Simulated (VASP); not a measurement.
Write the native input for VASP 6.6.1 that does the following.

| Property | Result |
| --- | --- |
| Task | single point |
| Functional | PBE |
| Potentials or basis | VASP PAW PBE potentials, release 64 (Mo_sv, W_sv) |
| Cutoff | 500 eV |
| k mesh | 3 × 3 × 3 |
| Occupations | gaussian, width 0.2 eV |
| Spin | no spin polarisation |
| Dipole correction | no |
| Further INCAR settings | ALGO = Normal; EDIFF = 1e-06; NBANDS = 66 |

The structure of MoW7 lies in POSCAR:

```
MoW7
1.0
    5.8058655195      0.0000000000      0.0000000000
    0.0000000000      5.8058655195      0.0000000000
    0.0000000000      0.0000000000      5.8058655195
Mo W
1 7
Direct
    0.0000000000      0.0000000000      0.0000000000
    0.2469781625      0.2469781625      0.2469781625
    0.0000000000      0.5000000000      0.5000000000
    0.5000000000      0.5000000000      0.0000000000
    0.5000000000      0.0000000000      0.5000000000
    0.7530218375      0.2469781625      0.7530218375
    0.7530218375      0.7530218375      0.2469781625
    0.2469781625      0.7530218375      0.7530218375
```

The cell was generated, and may not be a known phase.

The input as run:

INCAR

```
PREC = Accurate ; ENCUT = 500
EDIFF = 1E-6 ; ISMEAR = 0
SIGMA = 0.2 ; LREAL = F
LASPH = T ; NELM = 120
ALGO = Normal ; ISIF = 2
LWAVE = F ; LCHARG = F
GGA = PE ; NBANDS = 66
GGA_COMPAT = F
```

KPOINTS

```
regular mesh
0
Gamma
  3 3 3
```

Potentials or basis: VASP PAW PBE potentials, release 64 (Mo_sv, W_sv).

Launch:

```bash
$ cat potpaw_PBE.64/Mo_sv/POTCAR potpaw_PBE.64/W_sv/POTCAR > POTCAR
$ mpirun -np 1 vasp_std > vasp.out
```

Results of the run:

| Item | Value |
| --- | --- |
| Pressure | 0.6 GPa |
| Largest force | 0.068 eV/Å |
| Band gap on the k mesh | zero (bands 56 and 57 overlap by 0.32 eV) |

Caveat: the k points lie up to 0.36 Å⁻¹ apart; spin-orbit coupling is left out, which moves the levels of the heavy elements.

Wall time 67 s on 1 thread of Intel(R) Xeon(R) Processor (Emerald Rapids), with other jobs on the host, peak memory 0.26 GiB.
